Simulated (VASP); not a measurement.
# Mg2O5 (R-3m) in VASP: single point with PBE

Aim: the single point of Mg2O5 with PBE.

Everything below comes from runs of VASP 6.6.1. Logs are shortened: lines on timing, memory, paths and dates and some standing lists are left out, and cuts for length are marked.

### Step 1. The cell of the first run

Symmetry: R-3m, No. 166, trigonal system. Conventional cell: a = 3.736 Å, b = 3.736 Å, c = 20.438 Å, α = 90.00°, β = 90.00°, γ = 120.00°. Within 2.9 Å of Mg (site symmetry 3m) lie 10 O at 2.16 to 2.49 Å. O (site symmetry -3m) has 8 O at 1.83 to 2.52 Å and 6 Mg at 2.46 Å within 2.6 Å. O (site symmetry 3m) has 4 O at 1.83 to 2.22 Å and 3 Mg at 2.25 Å within 2.4 Å. Within 2.9 Å of O (site symmetry 3m) lie 4 Mg at 2.16 to 2.49 Å and 6 O at 2.22 to 2.52 Å.

The cell was generated, and may not be a known phase.

### Step 2. Single point, PBE

INCAR

```
PREC = Accurate
ENCUT = 600
EDIFF = 1E-6
ISMEAR = 0
SIGMA = 0.2
LREAL = F
LASPH = T
NELM = 120
ALGO = Normal
ISIF = 2
LWAVE = F
LCHARG = F
GGA = PE
NBANDS = 26
GGA_COMPAT = F
```

KPOINTS

```
regular mesh
0
Gamma
  5 5 5
```

POSCAR

```
Mg2O5
1.0
    1.8681032425      1.0785499080      6.8126060983
   -1.8681032425      1.0785499080      6.8126060983
    0.0000000000     -2.1570998218      6.8126060974
Mg O
2 5
Direct
    0.8909869471      0.8909869471      0.8909869471
    0.1090130529      0.1090130529      0.1090130529
    0.5000000000      0.5000000000      0.5000000000
    0.5895415315      0.5895415315      0.5895415315
    0.4104584685      0.4104584685      0.4104584685
    0.7692358257      0.7692358257      0.7692358257
    0.2307641743      0.2307641743      0.2307641743
```

Potentials or basis: VASP PAW PBE potentials, release 64 (Mg, O).

Command:

```
> cat potpaw_PBE.64/Mg/POTCAR potpaw_PBE.64/O/POTCAR > POTCAR
> mpirun -np 1 vasp_std > vasp.out
```

OUTCAR:

```text
PREC = Accurate
   ENCUT = 600
   EDIFF = 1E-6
   ISMEAR = 0
   LREAL = F
   LASPH = T
   NELM = 120
   ISIF = 2
   GGA = PE

 ion  position               nearest neighbor table
   1  0.891  0.891  0.891-   7 2.16   7 2.16   7 2.16   4 2.25   4 2.25   4 2.25   3 2.46   3 2.46
                             3 2.46   6 2.49   2 3.19   2 3.19   2 3.19
   2  0.109  0.109  0.109-   6 2.16   6 2.16   6 2.16   5 2.25   5 2.25   5 2.25   3 2.46   3 2.46
                             3 2.46   7 2.49   1 3.19   1 3.19   1 3.19
   3  0.500  0.500  0.500-   4 1.83   5 1.83   2 2.46   1 2.46   2 2.46   2 2.46   1 2.46   1 2.46

   4  0.590  0.590  0.590-   3 1.83   1 2.25   1 2.25   1 2.25
   5  0.410  0.410  0.410-   3 1.83   2 2.25   2 2.25   2 2.25
   6  0.769  0.769  0.769-   2 2.16   2 2.16   2 2.16   1 2.49
   7  0.231  0.231  0.231-   1 2.16   1 2.16   1 2.16   2 2.49

  LATTYP: Found a trigonal (rhomboedric) cell.
 ALAT       =     7.1459556029
 COS(alpha) =     0.8633180655

  Lattice vectors:

 A1 = (   1.8681032425,   1.0785499080,   6.8126060983)
 A2 = (  -1.8681032425,   1.0785499080,   6.8126060983)
 A3 = (   0.0000000000,  -2.1570998218,   6.8126060974)

Analysis of symmetry for initial positions (statically):
=====================================================================
 Subroutine PRICEL returns:
 Original cell was already a primitive cell.

 Routine SETGRP: Setting up the symmetry group for a
 trigonal (rhombohedral) supercell.

 Subroutine GETGRP returns: Found 12 space group operations
 (whereof 12 operations were pure point group operations)
 out of a pool of 12 trial point group operations.

The static configuration has the point symmetry D_3d.

Analysis of symmetry for dynamics (positions and initial velocities):
=====================================================================
 Subroutine PRICEL returns:
 Original cell was already a primitive cell.

 Routine SETGRP: Setting up the symmetry group for a
 trigonal (rhombohedral) supercell.

 Subroutine GETGRP returns: Found 12 space group operations
 (whereof 12 operations were pure point group operations)
 out of a pool of 12 trial point group operations.

The dynamic configuration has the point symmetry D_3d.

 Subroutine INISYM returns: Found 12 space group operations
 (whereof 12 operations are pure point group operations),
 and found     1 'primitive' translations

----------------------------------------------------------------------------------------
[... 102 lines left out ...]
   NFREE  =      0    steps in history (QN), initial steepest desc. (CG)
   ISIF   =      2    stress and relaxation
   ISYM   =      2    0-nonsym 1-usesym 2-fastsym
   POTIM  = 0.5000    time-step for ionic-motion
   TEBEG  =    0.0;   TEEND  =   0.0 temperature during run
   PSTRESS=    0.0 pullay stress
   NELECT =      34.0000    total number of electrons
   NUPDOWN=      -1.0000    fix difference up-down
   EMIN   =  10.00;   EMAX   =-10.00  energy-range for DOS
   EFERMI =   0.00;   METHOD = LEGACY
   ISMEAR =     0;   SIGMA  =   0.20  broadening in eV -4-tet -1-fermi 0-gaus
   EFERMI_NEDOS =   21; number of points for ismear=-14 and -15
   IALGO  =     38    algorithm
   IMIX   =      4    mixing-type and parameters
     AMIX     =   0.40;   BMIX     =  1.00
     AMIX_MAG =   1.60;   BMIX_MAG =  1.00
  volume/ion in A,a.u.               =      11.77        79.40
  Fermi-wavevector in a.u.,A,eV,Ry     =   1.218988  2.303552 20.217312  1.485931
  Thomas-Fermi vector in A             =   2.354255
   LORBIT       =      0    0 simple, 1 ext, 2 COOP (PROOUT), +10 PAW based schemes
   GGA     = PE    functional components
   LHFCALC =     F    Hartree Fock is set to
   AEXX    =    0.0000 exact exchange contribution
   IVDW    =     0    specifies the selected vdW correction
   LEPSILON=     F    determine dielectric tensor
   LRPA    =     F    only Hartree local field effects (RPA)
 non-spin polarized calculation
 Gauss-broadening in eV      SIGMA  =   0.20
  energy-cutoff  :      600.00
  volume of cell :       82.36
 maximum number of plane-waves:      2781
 NGX is ok and might be reduce to    60
   NGX = 29   NGY = 29   NGZ = 29

 number of electron      33.9999997 magnetization

 Free energy of the ion-electron system (eV)
  ---------------------------------------------------
  ext. energy  EPLUGINS =         0.00000000
  ---------------------------------------------------
  free energy    TOTEN  =       -30.70293626 eV

  energy without entropy =      -30.60565691  energy(sigma->0) =      -30.65429659

 E-fermi :   0.9998     XC(G=0):  -9.4701

 val. band max:        0.8012808904   @ k =  -0.4000   0.2000  -0.0000
 cond. band min:       1.0136666838   @ k =  -0.4000   0.4000   0.2000
 fundamental gap:      0.2123857934
 Fermi energy:         0.9998461473

 k-point     1 :       0.0000    0.0000    0.0000
  band No.  band energies     occupation
      1     -18.8047      2.00000
      2     -17.3810      2.00000
      3     -15.1082      2.00000
      4     -14.2690      2.00000
      5     -14.0605      2.00000
      6      -4.0400      2.00000
[... 540 lines left out ...]
     25      13.6149      0.00000
     26      13.6326      0.00000

------------------------ aborting loop because EDIFF is reached ----------------------------------------

  FORCE on cell =-STRESS in cart. coord.  units (eV):
  Direction    XX          YY          ZZ          XY          YZ          ZX
  --------------------------------------------------------------------------------------
  -------------------------------------------------------------------------------------
  Total       -0.2822137     -0.2822137      0.0984541      0.0000000     -0.0000000      0.0000000
  in kB       -5.4901353     -5.4901353      1.9153082      0.0000000     -0.0000000      0.0000000
  external PRESSURE =      -3.0216541 kB  Pullay stress =       0.0000000 kB

 VOLUME and BASIS-vectors are now :
 -----------------------------------------------------------------------------
  energy-cutoff  :      600.00
  volume of cell :       82.36
      direct lattice vectors                 reciprocal lattice vectors
     1.868103242  1.078549908  6.812606098     0.267651160  0.154528469  0.048928902
    -1.868103242  1.078549908  6.812606098    -0.267651160  0.154528469  0.048928902
     0.000000000 -2.157099822  6.812606097     0.000000000 -0.309056939  0.048928902

 POSITION                                       TOTAL-FORCE (eV/Angst)
 -----------------------------------------------------------------------------------
      0.00000     -0.00000     18.20983         0.000000      0.000000     -0.003394
      0.00000     -0.00000      2.22799         0.000000     -0.000000      0.003394
      0.00000     -0.00000     10.21891        -0.000000      0.000000     -0.000000
      0.00000     -0.00000     12.04894         0.000000      0.000000     -0.056685
      0.00000     -0.00000      8.38888         0.000000     -0.000000      0.056685
      0.00000     -0.00000     15.72150         0.000000      0.000000     -0.018600
      0.00000     -0.00000      4.71632         0.000000     -0.000000      0.018600
 -----------------------------------------------------------------------------------
    total drift:                                0.000000     -0.000000      0.000000

  FREE ENERGIE OF THE ION-ELECTRON SYSTEM (eV)
  ---------------------------------------------------
  free  energy   TOTEN  =       -30.7029362606 eV

  energy  without entropy=      -30.6056569111  energy(sigma->0) =      -30.65429659
```

OSZICAR:

```text
N       E                     dE             d eps       ncg     rms          rms(c)
DAV:   1     0.213901230931E+03    0.21390E+03   -0.18885E+04   988   0.135E+03
DAV:   2    -0.178382362868E+02   -0.23174E+03   -0.21911E+03  1252   0.279E+02
DAV:   3    -0.325296660583E+02   -0.14691E+02   -0.14256E+02  1140   0.731E+01
DAV:   4    -0.326644994412E+02   -0.13483E+00   -0.13461E+00  1178   0.767E+00
DAV:   5    -0.326657591748E+02   -0.12597E-02   -0.12595E-02  1150   0.725E-01    0.837E+00
DAV:   6    -0.312725106111E+02    0.13932E+01   -0.55973E+00  1066   0.179E+01    0.614E+00
DAV:   7    -0.308207648081E+02    0.45175E+00   -0.11774E+00  1082   0.111E+01    0.301E+00
DAV:   8    -0.307522679486E+02    0.68497E-01   -0.30601E-01  1142   0.520E+00    0.229E+00
DAV:   9    -0.307050690355E+02    0.47199E-01   -0.10264E-01  1072   0.302E+00    0.117E+00
DAV:  10    -0.307008777129E+02    0.41913E-02   -0.43800E-02  1028   0.169E+00    0.206E-01
DAV:  11    -0.307017316125E+02   -0.85390E-03   -0.41631E-03  1050   0.433E-01    0.969E-02
DAV:  12    -0.307027060143E+02   -0.97440E-03   -0.62673E-04  1028   0.150E-01    0.331E-02
DAV:  13    -0.307029151993E+02   -0.20919E-03   -0.15530E-04  1048   0.759E-02    0.108E-02
DAV:  14    -0.307029354116E+02   -0.20212E-04   -0.25570E-05  1038   0.314E-02    0.614E-03
DAV:  15    -0.307029362606E+02   -0.84909E-06   -0.50472E-06  1046   0.135E-02
   1 F= -.30702936E+02 E0= -.30654297E+02  d E =-.972793E-01
```

Run time: 4.1 min. Hardware: 1 thread of Intel Xeon 8481C, shared host; peak memory 0.45 GiB.

What came out:

* Free energy: -30.7029 eV
* Pressure: -0.3 GPa
* Largest force: 0.057 eV/Å
* Band gap on the k mesh: zero (bands 17 and 18 overlap by 0.83 eV)

Forces on the atoms (eV/Å):
```
Mg   0.000  0.000 -0.003
Mg   0.000  0.000  0.003
O    0.000  0.000  0.000
O    0.000  0.000 -0.057
O    0.000  0.000  0.057
O    0.000  0.000 -0.019
O    0.000  0.000  0.019
```

Stress tensor (GPa, compression positive):
```
-0.55  0.00  0.00
 0.00 -0.55  0.00
 0.00  0.00  0.19
```

Levels at points of the mesh, in eV from the Fermi level:
| k point | band 13 | band 14 | band 15 | band 16 | band 17 | band 18 | band 19 | band 20 |
| --- | --- | --- | --- | --- | --- | --- | --- | --- |
| (0.00, 0.00, 0.00) | -1.37 | -1.17 | -1.12 | -0.86 | -0.86 | -0.56 | -0.56 | 2.80 |

Caveat: the k points lie up to 0.39 Å⁻¹ apart, too coarse for converged energies and pressures of a metal.

The gap in the log of VASP goes by the Fermi energy; the results here count the filled bands.